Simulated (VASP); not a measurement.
Set up this calculation in VASP 6.6.1, as the native input.

```
Task                   : relaxation of cell and atoms
Functional             : LDA
Potentials or basis    : VASP PAW LDA potentials, release 64 (Cs_sv, Sn_d, I)
Cutoff                 : 500 eV
k mesh                 : 6 × 6 × 6
Occupations            : gaussian, width 0.01 eV
Spin                   : no spin polarisation
Dipole correction      : no
Further INCAR settings : ALGO = Normal; EDIFF = 1e-07; IBRION = 2; EDIFFG = -0.005; NSW = 70; ISIF = 3
```

The structure of Cs2SnI6 lies in POSCAR:

```
Cs2SnI6
1.0
    0.0000000000      6.0185605848      6.0185605848
    6.0185605848      0.0000000000      6.0185605848
    6.0185605848      6.0185605848      0.0000000000
Cs Sn I
2 1 6
Direct
    0.2500000000      0.2500000000      0.2500000000
    0.7500000000      0.7500000000      0.7500000000
    0.0000000000      0.0000000000      0.0000000000
    0.7581581463      0.2418418537      0.2418418537
    0.2418418537      0.7581581463      0.2418418537
    0.2418418537      0.7581581463      0.7581581463
    0.7581581463      0.2418418537      0.7581581463
    0.2418418537      0.2418418537      0.7581581463
    0.7581581463      0.7581581463      0.2418418537
```

These files were run (other wordings do the same):

INCAR

```
  ALGO = Normal
  EDIFF = 1E-7
  EDIFFG = -0.005
  ENCUT = 500
  GGA = CA
  GGA_COMPAT = False
  IBRION = 2
  ISIF = 3
  ISMEAR = 0
  LASPH = True
  LCHARG = False
  LREAL = False
  LWAVE = False
  NELM = 120
  NELMIN = 4
  NSW = 70
  PREC = Accurate
  SIGMA = 0.01
```

KPOINTS

```
k-points
0
Gamma
  6 6 6
```

Potentials or basis: VASP PAW LDA potentials, release 64 (Cs_sv, Sn_d, I).

Launch:

```console
$ cat potpaw_LDA.64/Cs_sv/POTCAR potpaw_LDA.64/Sn_d/POTCAR potpaw_LDA.64/I/POTCAR > POTCAR
$ mpirun -np 1 vasp_std > vasp.out
```

Results of the run:

```json
{"Relaxed volume": "39.98 Å³/atom", "Relaxed cell": "a = 7.984 Å, b = 7.984 Å, c = 7.984 Å, α = 60.00°, β = 60.00°, γ = 60.00°", "Space group after relaxing (to 0.1 Å)": "Fm-3m (No. 225)", "Energy gained by relaxing": "58.5 meV/atom", "Ionic steps": "10", "Pressure after relaxing": "0.0 GPa", "Largest force after relaxing": "0.004 eV/Å", "Band gap on the k mesh": "zero (filled and empty bands touch)"}
```

Caveat: the volume moved by over 15 % at a fixed basis, so the end points are rough; semilocal functionals underestimate gaps, and a narrow one can read as zero; spin-orbit coupling is left out, which moves the levels of the heavy elements.

It took 38 min on 1 thread of Oxide Virtual Turin-like Processor (shared host), peak memory 0.59 GiB.
